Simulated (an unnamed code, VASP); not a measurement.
MgSe: VASP beside the unnamed code

```
Mg Se
1.0
     0.01702    2.98120    2.95165
     2.98120    0.01702    2.95165
     2.99822    2.99822    0.00000
Mg Se
1 1
Direct
  0.00115 0.00115 0.99885
  0.24885 0.24885 0.25115
```

Change from the starting cell: strained cell.

Alike in both runs: functional PBEsol; k mesh 6 × 6 × 6; occupations gaussian, width 0.02 eV; no spin polarisation.

The unnamed code relaxed the structure, and its values are those at the end. VASP's run is a single point on that final structure, the one shown.

|  | VASP | unnamed code |
| --- | --- | --- |
| version | VASP 6.6.1 | unnamed code |
| potentials or method | VASP PAW PBE potentials, release 64 (Mg, Se), cutoff 600 eV | scalar-relativistic, plane waves, PAW |
| valence electrons in the cell | 8 | 26 |

|  | VASP | unnamed code | unnamed code less VASP |
| --- | --- | --- | --- |
| gap on the k mesh at the Fermi level (eV) | 2.48 | 2.48 | -0.002 |
| least direct gap on the mesh (eV) | 2.48 | 2.48 | -0.002 |
| pressure (GPa) | -0.1 | -0.1 | 0.00 |

VASP's potentials were made for PBE, not for PBEsol, and the unnamed code warns of the same on its side. VASP's potentials hold 8 valence electrons a cell and the unnamed code's 26, so a difference there can come from the potentials and not from the codes. The unnamed code's warnings: stress scf threshold loose.

Time and hardware:

|  | VASP | unnamed code |
| --- | --- | --- |
| wall time | not given | 1.7 s |
| run on | 1 core | 4 threads |
| processor | Intel Xeon 6975P-C (Granite Rapids) | Intel Xeon 6975P-C (Granite Rapids) |
| launch command | `mpirun -np 1 vasp_std > vasp.out` | `dft run input.yaml --threads 4 --pin off --max-ram 10240MiB --backend cpu --events-out ev --progress --plain --runs-dir out` |

Each time is that of a single run on a host shared with other jobs, which can slow it. The unnamed code's time covers its whole relaxation, of 2 steps. The unnamed code was a development build. These times show the scale of the cost.
